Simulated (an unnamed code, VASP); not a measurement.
## Two plane-wave programs on Cu2O

```
CELL_PARAMETERS angstrom
-1.98888 1.98888 4.99925
1.98888 -1.98888 4.99925
1.98888 1.98888 -4.99925
ATOMIC_POSITIONS crystal
Cu 0.20660 0.20660 0.00000
Cu 0.95660 0.45660 0.50000
Cu 0.54340 0.04340 0.50000
Cu 0.79340 0.79340 0.00000
O 0.00000 0.00000 0.00000
O 0.75000 0.25000 0.50000
```

Alike in both runs: task single point; functional PBE; k mesh 6 × 6 × 6; occupations gaussian, width 0.1 eV; collinear spin.

|  | VASP | unnamed code |
| --- | --- | --- |
| version | VASP 6.6.1 | unnamed code |
| potentials or method | VASP PAW PBE potentials, release 64 (Cu, O) | scalar-relativistic, plane waves, PAW |
| plane-wave cutoff (eV) | 600 | 420 |
| valence electrons in the cell | 56 | 88 |

```csv
,VASP,unnamed code,unnamed code less VASP
gap on the k mesh at the Fermi level (eV),none,none,-
pressure (GPa),1.4,1.0,-0.36
"traceless stress, the component that is largest in VASP (GPa)",8.79,8.81,+0.019
rms of the force components (eV/Å),0.554,0.550,-0.0045
net moment per atom (μB),0.00,0.00,0.000
```

Atom by atom the forces differ by 0.004 eV/Å (rms over components). A gap of «none» marks a metal or a gap that the smearing closes. The functional is the same, so the differences come from potentials, cutoffs and numerics. VASP's potentials hold 56 valence electrons a cell and the unnamed code's 88, so a difference there can come from the potentials and not from the codes. The unnamed code's warnings: seeded moment not kept.

The k mesh is coarse, so the values compare programs but aren't converged.

Run times:

- unnamed code: 56 s of wall time on 1 thread (processor not recorded), started by `dft run input.yaml --threads 1 --pin off --max-ram 2560MiB --backend cpu --events-out ev --progress --plain --runs-dir out`.

Each time is that of a single run on a shared host, so it is rough. A run may also have computed things that aren't shown. The unnamed code was a development build.
